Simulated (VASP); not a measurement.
Runs of VASP 6.6.1 on InSb. The structure is that of space group F-43m (No. 216), or close to it. The cells are those of the table. 

| level | cell | k mesh | cutoff (eV) | gap on the mesh (eV) | pressure (GPa) |
| --- | --- | --- | --- | --- | --- |
| r2SCAN | a = 4.678 Å, angles 60.0°, 2 atoms | 10 × 10 × 10 | 550 | none | (b) |
| r2SCAN | a = 4.694 Å, angles 60.0°, 2 atoms | 10 × 10 × 10 | 550 | none | -1.5 |
| PBE | a = 4.694 Å, angles 60.0°, 2 atoms | 6 × 6 × 6 | 500 | none | 0.0 |
| PBE | a = 4.621 Å, angles 60.0°, 2 atoms | 6 × 6 × 6 | 500 | none | 1.9 |
| r2SCAN | a = 4.636 Å, angles 60.0°, 2 atoms | 10 × 10 × 10 | 550 | (a) | 0.0 |
| PBE | a = 4.641 Å, angles 60.0°, 2 atoms | 6 × 6 × 6 | 500 | none | 1.3 |

Alike in all rows: potentials or basis VASP PAW PBE potentials, release 64 (In_d, Sb); no spin polarisation.

**Question.** Estimate the missing entries.

**Answer.** (a) 0.02; (b) -1.1.

Caveats: semilocal functionals underestimate gaps, and a narrow one can read as zero; spin-orbit coupling is left out, which moves the levels of the heavy elements; the PAW data sets were made with another functional, which shifts forces and pressure a little (at least some runs); the smearing spreads over this small gap (at least some runs).

A k mesh can miss the band edges, and the runs leave out spin-orbit coupling on In, Sb.

A gap of «none» marks levels without a gap at the run's occupations.

Wall-clock times with 2 atoms in the input: PBE single point (3 runs), 8.1 to 21 s each; r2SCAN single point (3 runs), 92 s to 5.8 min each. They ran on one MPI rank of Intel Xeon 8481C. Launch command: `mpirun -np 1 vasp_std > vasp.out`. This isn't a like-for-like benchmark. The hosts were shared with other jobs, which can slow a run.
